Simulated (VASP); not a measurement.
System: AlC3H9, in a box.

```
CELL_PARAMETERS angstrom
15.28199 0.00000 0.00000
0.00000 15.78199 0.00000
0.00000 0.00000 16.28199
ATOMIC_POSITIONS crystal
Al 0.50300 0.50424 0.49954
C 0.55089 0.41983 0.57616
C 0.39856 0.56908 0.53166
C 0.55668 0.52321 0.39132
H 0.60747 0.38538 0.55131
H 0.57154 0.44965 0.63419
H 0.50094 0.37259 0.59308
H 0.38846 0.62607 0.49405
H 0.33942 0.52966 0.52477
H 0.40047 0.58854 0.59651
H 0.51166 0.50389 0.34181
H 0.61802 0.48808 0.38245
H 0.57039 0.59084 0.38074
```

Base run:

| Item | Value |
| --- | --- |
| Program | VASP 6.6.1 |
| Functional | PBE |
| Potentials or basis | VASP PAW PBE potentials, release 64 (Al, C, H) |
| Cutoff | 520 eV |
| k mesh | 1 × 1 × 1 |
| Occupations | gaussian, width 0.005 eV |
| Spin | no spin polarisation |

Its results: gap between the frontier levels 5.07 eV; largest force 0.034 eV/Å.

**Question.** The run is repeated on the same cell with these changes: functional from PBE to revPBE; dispersion from none to D3(BJ). What comes out?

**Answer.** Gap between the frontier levels 5.13 eV; largest force 0.064 eV/Å.

Several settings changed at once.

Caveats: the PAW data sets were made with another functional, which shifts forces and pressure a little (at least some runs).

Wall-clock times with 13 atoms in the input: PBE single point, 5.4 min; revPBE+D3(BJ) single point, 8.4 min. They ran on one MPI rank of Intel Xeon 8481C. Launch command: `mpirun -np 1 vasp_gam > vasp.out`. This isn't a like-for-like benchmark. The hosts were shared, so the times are rough.
